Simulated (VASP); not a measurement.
# Na2Au2O3 (a cell with a defect) in VASP: single point with PBE

Aim: the single point of Na2Au2O3 (a cell with a defect) with PBE.

Program: VASP 6.6.1. These are calculated values, not measurements. Logs are shortened: lines on timing, memory, paths and dates and some standing lists are left out, and cuts for length are marked.

**1. The cell of the first run**

The cell holds a defect, 7 atoms: a = 3.908 Å, b = 5.983 Å, c = 5.726 Å, α = 90.13°, β = 89.21°, γ = 70.26°.

**2. Single point, PBE**

The input, INCAR:

```
SYSTEM = Na2Au2O3
PREC = Accurate ; ENCUT = 520
EDIFF = 1E-6 ; ISMEAR = -1
SIGMA = 0.121 ; LREAL = .False.
LASPH = .True. ; NELM = 120
ALGO = Normal ; ISIF = 2
LWAVE = .False. ; LCHARG = .False.
GGA = PE ; NBANDS = 36
GGA_COMPAT = .False.
```

The input, KPOINTS:

```
Automatic mesh
0
Gamma
  5 3 3
  0 0.5 0
```

The input, POSCAR:

```
Na2Au2O3
1.0
    3.9082580000     -0.0228520000     -0.0271350000
    1.9874860000     -5.6430350000      0.0071280000
    0.0396000000      0.0206900000     -5.7260010000
Na Au O
2 2 3
Direct
    0.3203520000      0.3807070000      0.7468490000
    0.6956250000      0.6137510000      0.2568560000
    0.0075270000      0.0255040000      0.7519760000
    0.0089860000      0.9597920000      0.2491260000
    0.1178130000      0.7769010000      0.0027330000
    0.8888620000      0.2357950000      0.0039810000
    0.1154220000      0.7658240000      0.4988630000
```

Potentials or basis: VASP PAW PBE potentials, release 64 (Na_pv, Au, O).

On the command line:

```sh
$ cat potpaw_PBE.64/Na_pv/POTCAR potpaw_PBE.64/Au/POTCAR potpaw_PBE.64/O/POTCAR > POTCAR
$ mpirun -np 1 vasp_std > vasp.out
```

OUTCAR:

```text
SYSTEM = Na2Au2O3
   PREC = Accurate
   ENCUT = 520
   EDIFF = 1E-6
   ISMEAR = -1
   LREAL = .False.
   LASPH = .True.
   NELM = 120
   ISIF = 2
   GGA = PE

 ion  position               nearest neighbor table
   1  0.320  0.381  0.747-   3 2.79   3 2.81
   2  0.696  0.614  0.257-   4 2.74   4 2.78
   3  0.008  0.026  0.752-   6 1.86   5 2.01   7 2.05   1 2.79   1 2.81   4 2.87   4 2.90
   4  0.009  0.960  0.249-   5 1.74   7 1.81   6 2.10   2 2.74   2 2.78   3 2.87   3 2.90
   5  0.118  0.777  0.003-   4 1.74   3 2.01
   6  0.889  0.236  0.004-   3 1.86   4 2.10
   7  0.115  0.766  0.499-   4 1.81   3 2.05

  LATTYP: Found a triclinic cell.
 ALAT       =     3.9084190048
 B/A-ratio  =     1.5196538736
 C/A-ratio  =     1.4650873675
 COS(alpha) =     0.0114240143
 COS(beta)  =     0.0138366935
 COS(gamma) =     0.3178867035

  Lattice vectors:

 A1 = (  -3.9082580000,   0.0228520000,   0.0271350000)
 A2 = (  -1.9207720000,  -5.6201830000,   0.0342630000)
 A3 = (  -0.0396000000,  -0.0206900000,   5.7260010000)

Analysis of symmetry for initial positions (statically):
=====================================================================
 Subroutine PRICEL returns:
 Original cell was already a primitive cell.

 Routine SETGRP: Setting up the symmetry group for a
 triclinic supercell.

 Subroutine GETGRP returns: Found  1 space group operations
 (whereof  1 operations were pure point group operations)
 out of a pool of  2 trial point group operations.

The static configuration has the point symmetry C_1 .

Analysis of symmetry for dynamics (positions and initial velocities):
=====================================================================
 Subroutine PRICEL returns:
 Original cell was already a primitive cell.

 Routine SETGRP: Setting up the symmetry group for a
 triclinic supercell.

 Subroutine GETGRP returns: Found  1 space group operations
 (whereof  1 operations were pure point group operations)
 out of a pool of  2 trial point group operations.

The dynamic configuration has the point symmetry C_1 .

 Subroutine INISYM returns: Found  1 space group operations
 (whereof  1 operations are pure point group operations),
 and found     1 'primitive' translations

----------------------------------------------------------------------------------------

                                     Primitive cell

  volume of cell :     126.0159

  direct lattice vectors                    reciprocal lattice vectors
     3.908258000 -0.022852000 -0.027135000     0.256411107  0.090311056  0.002099618
     1.987486000 -5.643035000  0.007128000    -0.001042821 -0.177577707 -0.000648861
     0.039600000  0.020690000 -5.726001000    -0.001216407 -0.000649033 -0.174652711

  length of vectors
     3.908419005  5.982808322  5.726175311     0.271858697  0.177581955  0.174658153

  position of ions in fractional coordinates (direct lattice)
     0.320352000  0.380707000  0.746849000
     0.695625000  0.613751000  0.256856000
     0.007527000  0.025504000  0.751976000
     0.008986000  0.959792000  0.249126000
     0.117813000  0.776901000  0.002733000
     0.888862000  0.235795000  0.003981000
     0.115422000  0.765824000  0.498863000

  ion indices of the primitive-cell ions
   primitive index   ion index
                 1           1
                 2           2
                 3           3
                 4           4
                 5           5
                 6           6
                 7           7

----------------------------------------------------------------------------------------

 KPOINTS: Automatic mesh

Automatic generation of k-mesh.
 Grid dimensions read from file:
 generate k-points for:    5    3    3

 Generating k-lattice:

  Cartesian coordinates                     Fractional coordinates (reciprocal lattice)
     0.051282221  0.018062211  0.000419924     0.200000000  0.000000000 -0.000000000
    -0.000347607 -0.059192569 -0.000216287    -0.000000000  0.333333333  0.000000000
    -0.000405469 -0.000216344 -0.058217570    -0.000000000 -0.000000000  0.333333333

  Length of vectors
     0.054371739  0.059193985  0.058219384

  Shift w.r.t. Gamma in fractional coordinates (k-lattice)
     0.000000000  0.500000000  0.000000000

 Subroutine IBZKPT returns following result:
 ===========================================

 Found     23 irreducible k-points:

 Following reciprocal coordinates:
            Coordinates               Weight
 -0.000000  0.166667  0.000000      2.000000
  0.200000  0.166667 -0.000000      2.000000
  0.400000  0.166667  0.000000      2.000000
 -0.400000  0.166667  0.000000      2.000000
 -0.200000  0.166667  0.000000      2.000000
 -0.000000  0.500000  0.000000      1.000000
[... 15 lines left out ...]
 -0.400000 -0.166667  0.333333      2.000000
 -0.200000 -0.166667  0.333333      2.000000
   k-points           NKPTS =     23   k-points in BZ     NKDIM =     23   number of bands    NBANDS=     36
   number of dos      NEDOS =    301   number of ions     NIONS =      7
   total plane-waves  NPLWV =  69120
   dimension x,y,z NGX =    30 NGY =   48 NGZ =   48
   dimension x,y,z NGXF=    60 NGYF=   96 NGZF=   96
   ions per type =               2   2   3
   NGX,Y,Z   is equivalent  to a cutoff of  12.76, 13.34, 13.94 a.u.
   NGXF,Y,Z  is equivalent  to a cutoff of  25.52, 26.68, 27.87 a.u.
 SYSTEM =  Na2Au2O3
   PREC   = accura    normal or accurate (medium, high low for compatibility)
   ISTART =      0    job   : 0-new  1-cont  2-samecut
   ICHARG =      2    charge: 1-file 2-atom 10-const
   ISPIN  =      1    spin polarized calculation?
   LNONCOLLINEAR =      F non collinear calculations
   LSORBIT =      F    spin-orbit coupling
   LASPH  =      T    aspherical Exc in radial PAW
   ENCUT  =  520.0 eV  38.22 Ry    6.18 a.u.   7.27 11.12 10.65*2*pi/ulx,y,z
   NELM   =    120;   NELMIN=  2; NELMDL= -5     # of ELM steps
   EDIFF  = 0.1E-05   stopping-criterion for ELM
   LREAL  =      F    real-space projection
[... 7 lines left out ...]
   TEBEG  =    0.0;   TEEND  =   0.0 temperature during run
   PSTRESS=    0.0 pullay stress
   NELECT =      54.0000    total number of electrons
   NUPDOWN=      -1.0000    fix difference up-down
   EMIN   =  10.00;   EMAX   =-10.00  energy-range for DOS
   EFERMI =   0.00;   METHOD = LEGACY
   ISMEAR =    -1;   SIGMA  =   0.12  broadening in eV -4-tet -1-fermi 0-gaus
   EFERMI_NEDOS =   21; number of points for ismear=-14 and -15
   IALGO  =     38    algorithm
   IMIX   =      4    mixing-type and parameters
     AMIX     =   0.40;   BMIX     =  1.00
     AMIX_MAG =   1.60;   BMIX_MAG =  1.00
  volume/ion in A,a.u.               =      18.00       121.49
  Fermi-wavevector in a.u.,A,eV,Ry     =   1.234234  2.332365 20.726224  1.523334
  Thomas-Fermi vector in A             =   2.368933
   LORBIT       =      0    0 simple, 1 ext, 2 COOP (PROOUT), +10 PAW based schemes
   GGA     = PE    functional components
   LHFCALC =     F    Hartree Fock is set to
   AEXX    =    0.0000 exact exchange contribution
   IVDW    =     0    specifies the selected vdW correction
   LEPSILON=     F    determine dielectric tensor
   LRPA    =     F    only Hartree local field effects (RPA)
 non-spin polarized calculation
  energy-cutoff  :      520.00
  volume of cell :      126.02
 maximum number of plane-waves:      3402
 NGX is ok and might be reduce to    30
   NGX = 15   NGY = 23   NGZ = 21

 number of electron      53.9999997 magnetization

 Free energy of the ion-electron system (eV)
  ---------------------------------------------------
  ext. energy  EPLUGINS =         0.00000000
  ---------------------------------------------------
  free energy    TOTEN  =       -25.44181862 eV

  energy without entropy =      -25.43616171  energy(sigma->0) =      -25.43899017

 E-fermi :   2.9564     XC(G=0):  -8.8172

 val. band max:        2.2670465204   @ k =   0.4000   0.1667   0.3333
 cond. band min:       3.5477921068   @ k =   0.0000   0.5000   0.3333
 fundamental gap:      1.2807455864
 Fermi energy:         2.9564011742

 k-point     1 :      -0.0000    0.1667    0.0000
  band No.  band energies     occupation
      1     -21.1472      2.00000
      2     -21.1216      2.00000
      3     -21.0711      2.00000
      4     -20.8531      2.00000
      5     -20.8468      2.00000
      6     -20.8380      2.00000
[... 28 lines left out ...]
     35      11.1538      0.00000
     36      11.3289      0.00000

 k-point     2 :       0.2000    0.1667   -0.0000
  band No.  band energies     occupation
      1     -21.1463      2.00000
      2     -21.1310      2.00000
      3     -21.0681      2.00000
      4     -20.8596      2.00000
      5     -20.8459      2.00000
      6     -20.8367      2.00000
[... 28 lines left out ...]
     35       9.9705      0.00000
     36      10.8092      0.00000

 k-point     3 :       0.4000    0.1667    0.0000
  band No.  band energies     occupation
      1     -21.1493      2.00000
      2     -21.1418      2.00000
      3     -21.0637      2.00000
      4     -20.8696      2.00000
      5     -20.8452      2.00000
      6     -20.8351      2.00000
[... 28 lines left out ...]
     35       9.7852      0.00000
     36      11.1180      0.00000
[... 703 lines left out ...]
 k-point    22 :      -0.4000   -0.1667    0.3333
  band No.  band energies     occupation
      1     -21.1492      2.00000
      2     -21.1417      2.00000
      3     -21.0641      2.00000
      4     -20.8693      2.00000
      5     -20.8453      2.00000
      6     -20.8349      2.00000
[... 28 lines left out ...]
     35      10.2205      0.00000
     36      10.9829      0.00000

 k-point    23 :      -0.2000   -0.1667    0.3333
  band No.  band energies     occupation
      1     -21.1463      2.00000
      2     -21.1310      2.00000
      3     -21.0681      2.00000
      4     -20.8596      2.00000
      5     -20.8458      2.00000
      6     -20.8372      2.00000
[... 28 lines left out ...]
     35      10.2009      0.00000
     36      11.2064      0.00000

------------------------ aborting loop because EDIFF is reached ----------------------------------------

  FORCE on cell =-STRESS in cart. coord.  units (eV):
  Direction    XX          YY          ZZ          XY          YZ          ZX
  --------------------------------------------------------------------------------------
  -------------------------------------------------------------------------------------
  Total        1.8070800     13.6017223     22.7665788      0.3966965      3.0275111      0.6992298
  in kB       22.9753747    172.9335029    289.4563011      5.0436345     38.4920448      8.8900700
  external PRESSURE =     161.7883929 kB  Pullay stress =       0.0000000 kB

 VOLUME and BASIS-vectors are now :
 -----------------------------------------------------------------------------
  energy-cutoff  :      520.00
  volume of cell :      126.02
      direct lattice vectors                 reciprocal lattice vectors
     3.908258000 -0.022852000 -0.027135000     0.256411107  0.090311056  0.002099618
     1.987486000 -5.643035000  0.007128000    -0.001042821 -0.177577707 -0.000648861
     0.039600000  0.020690000 -5.726001000    -0.001216407 -0.000649033 -0.174652711

 POSITION                                       TOTAL-FORCE (eV/Angst)
 -----------------------------------------------------------------------------------
      2.03824     -2.14021     -4.28244         0.011446     -0.743182     -0.414863
      3.94867     -3.47400     -1.48526        -0.054872      0.872745      0.307874
      0.10988     -0.12853     -4.30584        -0.300998      2.135151      7.081842
      1.95256     -5.41119     -1.41990         0.028924    -10.771604     -5.260612
      2.00463     -4.38672     -0.01331         0.198463      7.216366      5.115472
      3.94270     -1.35083     -0.04523        -0.068727     -2.418793     -3.101591
      1.99292     -4.31389     -2.85416         0.185764      3.709316     -3.728121
 -----------------------------------------------------------------------------------
    total drift:                               -0.000005     -0.000069      0.000123

  FREE ENERGIE OF THE ION-ELECTRON SYSTEM (eV)
  ---------------------------------------------------
  free  energy   TOTEN  =       -25.4418186217 eV

  energy  without entropy=      -25.4361617122  energy(sigma->0) =      -25.43899017
```

Run time: 3.4 min. Hardware: 1 thread of Intel Xeon 8259CL, shared host; peak memory 0.3 GiB.

What came out:

* Free energy: -25.4418 eV
* Pressure: 16.2 GPa
* Largest force: 11.988 eV/Å
* Band gap on the k mesh: 1.28 eV

Forces in eV/Å, atoms in the order of the input:
```
Na    0.011  -0.743  -0.415
Na   -0.055   0.873   0.308
Au   -0.301   2.135   7.082
Au    0.029 -10.772  -5.261
O     0.198   7.216   5.115
O    -0.069  -2.419  -3.102
O     0.186   3.709  -3.728
```

Stress tensor (GPa, compression positive):
```
 2.30  0.50  0.89
 0.50 17.29  3.85
 0.89  3.85 28.95
```

Caveat: spin-orbit coupling is left out, which moves the levels of the heavy elements.
